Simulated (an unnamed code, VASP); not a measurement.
**Two plane-wave programs on ZnNi2O5**

The input INCAR:

```
SYSTEM = ZnNi2O5
ALGO     = Normal         ! electronic algorithm
EDIFF    = 1E-7           ! SCF threshold, eV
EDIFFG   = -0.08          ! ionic threshold
ENCUT    = 600            ! plane-wave cutoff, eV
GGA      = PE             ! functional
IBRION   = 2              ! ionic algorithm
ISIF     = 3              ! what is computed and relaxed
ISMEAR   = 0              ! smearing method
ISPIN    = 2              ! spin polarisation
LASPH    = .TRUE.         ! aspherical terms in the spheres
LCHARG   = .FALSE.        ! write CHGCAR
LMAXMIX  = 4              ! l up to which the mixer works
LORBIT   = 11             ! projections on sites
LREAL    = .FALSE.        ! projectors in reciprocal space
LWAVE    = .FALSE.        ! write WAVECAR
MAGMOM   = 0 2 2 0 0 0 0 0 ! initial moments
NELM     = 150            ! most SCF steps
NSW      = 36             ! ionic steps
PREC     = Accurate       ! precision mode
SIGMA    = 0.15           ! smearing width, eV
```

The input KPOINTS:

```
k-points
0
G
  5 5 1
  0 0 0
```

POSCAR

```
ZnNi2O5
1.0
    2.8500000000      0.0000000000      0.0000000000
   -1.4250000000      2.4681724000      0.0000000000
    0.0000000000      0.0000000000     11.5500000000
Zn Ni O
1 2 5
Direct
    0.0000000000      0.0000000000      0.7140000000
    0.6666666700      0.3333333300      0.0820000000
    0.6666666700      0.3333333300      0.4630000000
    0.3333333300      0.6666666700      0.0000000000
    0.0000000000      0.0000000000      0.1650000000
    0.6666666700      0.3333333300      0.7920000000
    0.3333333300      0.6666666700      0.3810000000
    0.0000000000      0.0000000000      0.5450000000
```

Input for the unnamed code:

```yaml
crystal:
  lattice:
    - [2.85, 0.0, 0.0]
    - [-1.425, 2.4681724, 0.0]
    - [0.0, 0.0, 11.55]
  atoms:
    - { symbol: Zn, position: [0.0, 0.0, 0.714] }
    - { symbol: Ni, position: [0.66666667, 0.33333333, 0.082], spin: 2.0 }
    - { symbol: Ni, position: [0.66666667, 0.33333333, 0.463], spin: 2.0 }
    - { symbol: O, position: [0.33333333, 0.66666667, 0.0] }
    - { symbol: O, position: [0.0, 0.0, 0.165] }
    - { symbol: O, position: [0.66666667, 0.33333333, 0.792] }
    - { symbol: O, position: [0.33333333, 0.66666667, 0.381] }
    - { symbol: O, position: [0.0, 0.0, 0.545] }
basis:
  ecutwfc: 420
kpoints:
  mp_grid: { grid: [5, 5, 1] }
hamiltonian:
  xc: pbe
scf:
  occupations: { method: gaussian, width: 0.15 }
  lower_state_search: "off"
output:
  forces: true
  stress: true
  eigenvalues: true
  populations: true
magnetization:
  spin_polarized: true
relax:
  adjacent_minimum: "off"
  f_tol: 0.08
  max_steps: 16
  cell: { stress_tol: 0.8 }
```

Alike in both runs: task relaxation of cell and atoms; functional PBE; k mesh 5 × 5 × 1; occupations gaussian, width 0.15 eV; collinear spin.

|  | VASP | unnamed code |
| --- | --- | --- |
| version | VASP 6.6.1 | unnamed code |
| potentials or method | VASP PAW PBE potentials, release 64 (Zn, Ni, O), cutoff 600 eV | scalar-relativistic, plane waves, PAW |
| valence electrons in the cell | 62 | 78 |

```tsv
	VASP	unnamed code	unnamed code less VASP
gap on the k mesh at the Fermi level, each at its own relaxed structure (eV)	none	none	-
net moment per atom (μB)	0.03	0.03	-0.001
size of the moment on the site where the two differ most (μB)	0.04	0.03	-0.004
relaxed volume (Å³/atom)	11.70	11.35	-0.350
relaxed length of the cell vector where the two differ most in proportion (Å)	12.426	12.082	-0.3438
```

Site moments also hang on the region over which each program counts them. A gap of «none» marks a metal or a gap that the smearing closes. VASP's potentials hold 62 valence electrons a cell and the unnamed code's 78, so a difference there can come from the potentials and not from the codes. The unnamed code's warnings: seeded moment not kept.

The k mesh is coarse, so the values compare programs but aren't converged. Noted on VASP's run: the volume moved by over 15 %.

Cost of the runs:

|  | unnamed code | VASP |
| --- | --- | --- |
| wall time | 50 s | not given |
| run on | 1 thread | 1 core |
| processor | Intel Xeon 6975P-C (Granite Rapids) | Intel Xeon Platinum 8375C (Ice Lake) |
| launch command | `dft run input.yaml --threads 1 --pin off --max-ram 2560MiB --backend cpu --events-out ev --progress --plain --runs-dir out` | `mpirun -np 1 vasp_std > vasp.out` |

Each run was timed once on a host shared with other jobs, which can slow it. The unnamed code's time covers its whole relaxation, of 8 steps. The unnamed code was a development build. These times show the scale of the cost.
